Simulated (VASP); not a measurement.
**CdTe: single point with PBE**

The system is CdTe.

```
Cd Te
1.0
     0.00000    3.28211    3.28211
     3.28211    0.00000    3.28211
     3.28211    3.28211    0.00000
Cd Te
1 1
Cartesian
  0.0000 0.0000 0.0000
  1.6411 1.6411 1.6411
```

```json
{
 "Program": "VASP 6.6.1",
 "Task": "single point",
 "Functional": "PBE",
 "Potentials or basis": "VASP PAW PBE potentials, release 64 (Cd, Te)",
 "Cutoff": "400 eV",
 "k mesh": "6 × 6 × 6",
 "Occupations": "gaussian, width 0.01 eV",
 "Spin": "no spin polarisation",
 "Dipole correction": "no",
 "k mesh for the DOS": "9 × 9 × 9",
 "Occupations for the DOS": "tetrahedron",
 "Further INCAR settings": "ALGO = Normal; EDIFF = 1e-06"
}
```

```yaml
Valence_electrons_inside_the_program's_atomic_spheres: Cd 10.29; Te 3.41
```

Levels at points of the mesh, in eV from the valence-band top:
```csv
k point,band 6,band 7,band 8,band 9,band 10,band 11,band 12,band 13
"(0.00, 0.00, 0.00)",-7.93,0.00,0.00,0.00,0.65,4.62,4.62,4.62
```

Run time: 28 s on 1 thread of Intel(R) Xeon(R) Processor (Emerald Rapids), on a shared host, peak memory 0.17 GiB.

Caveat: spin-orbit coupling is left out, which moves the levels of the heavy elements.
